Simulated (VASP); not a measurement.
Crystal: SnTe.

```
CELL_PARAMETERS angstrom
0.00000 3.15085 3.15085
3.15085 0.00000 3.15085
3.15085 3.15085 0.00000
ATOMIC_POSITIONS crystal
Sn 0.00000 0.00000 0.00000
Te 0.50000 0.50000 0.50000
```

| Quantity | Value |
| --- | --- |
| Program | VASP 6.6.1 |
| Task | relaxation of cell and atoms |
| Functional | PBE |
| Potentials or basis | VASP PAW PBE potentials, release 64 (Sn_d, Te) |
| Cutoff | 500 eV |
| k mesh | 6 × 6 × 6 |
| Occupations | gaussian, width 0.01 eV |
| Spin | no spin polarisation |

At the start: pressure 2.2 GPa; volume 31.28 Å³/atom.

Question: How do energy, volume and symmetry change on relaxing?

Answer: Over 4 steps the energy falls by 10.8 meV/atom and the volume is 32.99 Å³/atom (+5.5 %); space group Fm-3m (No. 225, to 0.1 Å) before and after.

The path:
```tsv
step	energy change (eV)	largest force (eV/Å)	pressure (GPa)	volume (Å³)
1	0.0000	0.0000	2.20	62.56
2	-0.0210	0.0000	-0.34	66.53
3	-0.0216	0.0000	0.05	65.89
4	-0.0216	0.0000	0.00	65.98
```

Final structure:
```
CELL_PARAMETERS angstrom
0.00000 3.20717 3.20717
3.20717 0.00000 3.20717
3.20717 3.20717 0.00000
ATOMIC_POSITIONS crystal
Sn 0.00000 0.00000 0.00000
Te 0.50000 0.50000 0.50000
```

Timing: the PBE cell relaxation behind this (2 atoms in its input) needed 41 s of wall time on one MPI rank of Intel Xeon 8481C. The command was `mpirun -np 1 vasp_std > vasp.out`. The host was shared, so the time is rough.
